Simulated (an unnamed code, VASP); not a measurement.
KScSe2 in VASP and in the unnamed code

The input INCAR:

```
SYSTEM = KScSe2
PREC = Accurate
ENCUT = 520
EDIFF = 1E-6
ISMEAR = 0
SIGMA = 0.01
LREAL = .False.
LASPH = .True.
NELM = 100
ALGO = Normal
ISIF = 2
LWAVE = .False.
LCHARG = .False.
GGA = PE
NBANDS = 42
```

The input KPOINTS:

```
regular mesh
0
Gamma
  6 6 2
  0 0 0
```

POSCAR

```
KScSe2
1.0
    4.1139153261      0.0000000000      0.0000000000
    0.0000000000      4.1139153261      0.0000000000
    0.0000000000      0.0000000000     12.0618490317
K Se Sc
2 4 2
Direct
    0.5000000000      0.0000000000      0.8865522386
    0.0000000000      0.5000000000      0.1134477614
    0.5000000000      0.0000000000      0.1768814500
    0.0000000000      0.5000000000      0.3986537621
    0.5000000000      0.0000000000      0.6013462379
    0.0000000000      0.5000000000      0.8231185500
    0.5000000000      0.0000000000      0.3757825648
    0.0000000000      0.5000000000      0.6242174352
```

Input for the unnamed code:

```yaml
crystal:
  lattice:
    - [4.1139153261, 0.0, 0.0]
    - [0.0, 4.1139153261, 0.0]
    - [0.0, 0.0, 12.0618490317]
  atoms:
    - { symbol: K, position: [0.5, 0.0, 0.8865522386] }
    - { symbol: Se, position: [0.5, 0.0, 0.17688145] }
    - { symbol: K, position: [0.0, 0.5, 0.1134477614] }
    - { symbol: Se, position: [0.0, 0.5, 0.3986537621] }
    - { symbol: Sc, position: [0.5, 0.0, 0.3757825648] }
    - { symbol: Se, position: [0.5, 0.0, 0.6013462379] }
    - { symbol: Sc, position: [0.0, 0.5, 0.6242174352] }
    - { symbol: Se, position: [0.0, 0.5, 0.82311855] }
kpoints:
  mp_grid: { grid: [6, 6, 2] }
hamiltonian:
  xc: pbe
scf:
  occupations: { method: fixed }
  n_extra_bands: 6
output:
  forces: true
  stress: true
  eigenvalues: true
```

Alike in both runs: task single point; functional PBE; k mesh 6 × 6 × 2; no spin polarisation.

|  | VASP | unnamed code |
| --- | --- | --- |
| version | VASP 6.6.1 | unnamed code |
| potentials or method | VASP PAW PBE potentials, release 64 (K_sv, Se, Sc_sv) | plane waves, PAW |
| plane-wave cutoff (eV) | 520 | 420 |
| occupations | gaussian, width 0.01 eV | fixed |
| valence electrons in the cell | 64 | 104 |

```tsv
	VASP	unnamed code	unnamed code less VASP
gap on the k mesh at the Fermi level (eV)	0.30	0.31	+0.010
pressure (GPa)	3.4	3.2	-0.19
rms of the force components (eV/Å)	0.182	0.170	-0.0117
```

VASP's potentials hold 64 valence electrons a cell and the unnamed code's 104, so a difference there can come from the potentials and not from the codes.

How long it took:

|  | VASP | unnamed code |
| --- | --- | --- |
| wall time | not given | 8.7 s |
| run on | 1 core | 2 threads |
| processor | Intel Xeon 6975P-C (Granite Rapids) | Arm Neoverse V1 |
| launch command | `mpirun -np 1 vasp_std > vasp.out` | `dft run input.yaml --threads 2 --pin off --max-ram 3686MiB --backend cpu --events-out ev --progress --plain --runs-dir out` |

Each run was timed once on a shared host, so it is rough. A time includes anything else that the run computed. The unnamed code was a development build.
